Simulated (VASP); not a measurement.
Write the native input for VASP 6.6.1 that does the following.

```
Task                   : single point
Functional             : PBEsol
Potentials or basis    : VASP PAW PBE potentials, release 64 (Cu)
Cutoff                 : 520 eV
k mesh                 : 18 × 18 × 1
Occupations            : gaussian, width 0.1 eV
Spin                   : no spin polarisation
Dipole correction      : yes
Further INCAR settings : ALGO = Normal; EDIFF = 1e-06; NBANDS = 66
```

The structure of Cu lies in POSCAR:

```
Cu
1.0
    2.5561908028     -0.0000002901      0.0000000000
    1.2780956527      2.2137260271      0.0000000000
    0.0000000000      0.0000000000     32.7840910000
Cu
10
Direct
    1.0000000000      0.0000000000      0.2216940000
    0.3333333333      0.3333333333      0.2830290000
    0.6666666667      0.6666666667      0.3448570000
    1.0000000000      1.0000000000      0.4068550000
    0.3333333333      0.3333333333      0.4690030000
    0.6666666667      0.6666666667      0.5309970000
    1.0000000000      1.0000000000      0.5931450000
    0.3333333333      0.3333333333      0.6551430000
    0.6666666667      0.6666666667      0.7169710000
    1.0000000000      1.0000000000      0.7783060000
```

The input as run:

INCAR

```
  PREC = Accurate
  ENCUT = 520
  EDIFF = 1E-6
  ISMEAR = 0
  SIGMA = 0.1
  LREAL = False
  LASPH = True
  NELM = 60
  ALGO = Normal
  ISIF = 2
  LWAVE = False
  LCHARG = True
  LDIPOL = True
  IDIPOL = 3
  DIPOL = 0.5 0.5 0.500
  GGA = PS
  LELF = True
  LVHAR = True
  LVACPOTAV = True
  NBANDS = 66
```

KPOINTS

```
regular mesh
0
Gamma
  18 18 1
```

Potentials or basis: VASP PAW PBE potentials, release 64 (Cu).

The run is started by

```sh
$ cat potpaw_PBE.64/Cu/POTCAR > POTCAR
$ mpirun -np 1 vasp_std > vasp.out
```

Results of the run:

```yaml
Largest_force: 0.024 eV/Å
Band_gap_on_the_k_mesh: zero (bands 55 and 56 overlap by 4.93 eV)
```

Caveat: the PAW data sets were made with another functional, which shifts forces and pressure a little.

Run time: 24 min on 1 thread of Intel(R) Xeon(R) Platinum 8375C CPU @ 2.90GHz (Ice Lake), on a shared host, peak memory 0.48 GiB.
